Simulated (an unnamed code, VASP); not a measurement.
**CoSi in VASP and in the unnamed code**

The input INCAR:

```
SYSTEM = CoSi
ALGO = Normal ; EDIFF = 1E-6
ENCUT = 520 ; GGA = PE
ISIF = 2 ; ISMEAR = 0
LASPH = .TRUE. ; LCHARG = .TRUE.
LELF = .TRUE. ; LREAL = .FALSE.
LVHAR = .TRUE. ; LWAVE = .FALSE.
NBANDS = 36 ; NELM = 60
PREC = Accurate ; SIGMA = 0.15
```

The input KPOINTS:

```
k-points
0
G
  10 10 10
  0 0 0
```

File POSCAR:

```
CoSi
1.0
    4.4308490675      0.0000000000      0.0000000000
    0.0000000000      4.4308490675      0.0000000000
    0.0000000000      0.0000000000      4.4308490675
Co Si
4 4
Direct
    0.1319886722      0.1319886722      0.1319886722
    0.3504724613      0.8586036665      0.6571631045
    0.6571631045      0.3504724613      0.8586036665
    0.8586036665      0.6571631045      0.3504724613
    0.8390487398      0.8390487398      0.8390487398
    0.6546884011      0.1608514490      0.3491299520
    0.3491299520      0.6546884011      0.1608514490
    0.1608514490      0.3491299520      0.6546884011
```

Input for the unnamed code:

```yaml
crystal:
  lattice:
    - [4.4308490675, 0.0, 0.0]
    - [0.0, 4.4308490675, 0.0]
    - [0.0, 0.0, 4.4308490675]
  atoms:
    - { symbol: Co, position: [0.1319886722, 0.1319886722, 0.1319886722] }
    - { symbol: Co, position: [0.3504724613, 0.8586036665, 0.6571631045] }
    - { symbol: Co, position: [0.6571631045, 0.3504724613, 0.8586036665] }
    - { symbol: Co, position: [0.8586036665, 0.6571631045, 0.3504724613] }
    - { symbol: Si, position: [0.8390487398, 0.8390487398, 0.8390487398] }
    - { symbol: Si, position: [0.6546884011, 0.160851449, 0.349129952] }
    - { symbol: Si, position: [0.349129952, 0.6546884011, 0.160851449] }
    - { symbol: Si, position: [0.160851449, 0.349129952, 0.6546884011] }
basis:
  ecutwfc: 420
kpoints:
  mp_grid: { grid: [10, 10, 10] }
hamiltonian:
  xc: pbe
scf:
  occupations: { method: gaussian, width: 0.15 }
output:
  forces: true
  stress: true
  eigenvalues: true
  write_density: true
  write_potential: true
  elf: true
  volumetric_format: npy
```

Change from the starting cell: mode 10 (246.4 1/cm) frozen in, largest displacement -0.100 Å.

Alike in both runs: task single point; functional PBE; k mesh 10 × 10 × 10; occupations gaussian, width 0.15 eV; no spin polarisation.

```csv
,VASP,unnamed code
version,VASP 6.6.1,unnamed code
potentials or method,"VASP PAW PBE potentials, release 64 (Co, Si)","scalar-relativistic, plane waves, PAW"
plane-wave cutoff (eV),520,420
valence electrons in the cell,52,84
```

VASP gave:

| Item | Value |
| --- | --- |
| gap on the k mesh at the Fermi level (eV) | none |
| pressure (GPa) | 0.7 |
| traceless stress, the component that is largest in VASP (GPa) | -0.25 |
| rms of the force components (eV/Å) | 0.414 |

Estimate the unnamed code's values.

gap on the k mesh at the Fermi level (eV): none; pressure (GPa): 0.7; traceless stress, the component that is largest in VASP (GPa): -0.26; rms of the force components (eV/Å): 0.415.

Atom by atom the forces differ by 0.003 eV/Å (rms over components). A gap of «none» marks a metal or a gap that the smearing closes. VASP's potentials hold 52 valence electrons a cell and the unnamed code's 84, so a difference there can come from the potentials and not from the codes.

Time and hardware:

|  | VASP | unnamed code |
| --- | --- | --- |
| wall time | not given | 38 s |
| run on | 1 core | 2 threads |
| processor | Intel Xeon Platinum 8488C (Sapphire Rapids) | Intel Xeon at 2.7 GHz |
| launch command | `mpirun -np 1 vasp_std > vasp.out` | `dft run input.yaml --threads 2 --pin off --max-ram 5120MiB --backend cpu --events-out ev --progress --plain --runs-dir out` |

Each time is that of a single run on a host shared with other jobs, which can slow it. A run may also have computed things that aren't shown. The unnamed code was a development build.
